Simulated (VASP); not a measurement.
Input of a VASP 6.6.1 run:

The input INCAR:

```
SYSTEM = Ta
ALGO = Normal
EDIFF = 1E-6
ENCUT = 500
GGA = PS
GGA_COMPAT = .FALSE.
ISIF = 2
ISMEAR = -1
LASPH = .TRUE.
LCHARG = .FALSE.
LREAL = .FALSE.
LWAVE = .FALSE.
NBANDS = 18
NELM = 120
PREC = Accurate
SIGMA = 0.1
```

The input KPOINTS:

```
k-points
0
G
  12 12 12
  0 0 0
```

POSCAR

```
Ta
1.0
    0.0000000000      2.8162715886      2.8162715886
    2.8162715886      0.0000000000      2.8162715886
    2.8162715886      2.8162715886      0.0000000000
Ta
2
Direct
    0.0000000000      0.0000000000      0.0000000000
    0.2500000000      0.2500000000      0.2500000000
```

Potentials or basis: VASP PAW PBE potentials, release 64 (Ta_pv).

Command:

```console
$ cat potpaw_PBE.64/Ta_pv/POTCAR > POTCAR
$ mpirun -np 1 vasp_std > vasp.out
```

Q: Estimate the band gap on the k mesh.

A: Zero (bands 11 and 12 overlap by 1.20 eV).

Q: Estimate the pressure.

A: 20.6 GPa.

Caveat: the cell stands under pressure; the PAW data sets were made with another functional, which shifts forces and pressure a little; spin-orbit coupling is left out, which moves the levels of the heavy elements.

Time and hardware: the PBEsol single point behind this (2 atoms in its input) took 66 s of wall time on one MPI rank of Intel Xeon 8481C. The host was shared, so the time is rough.
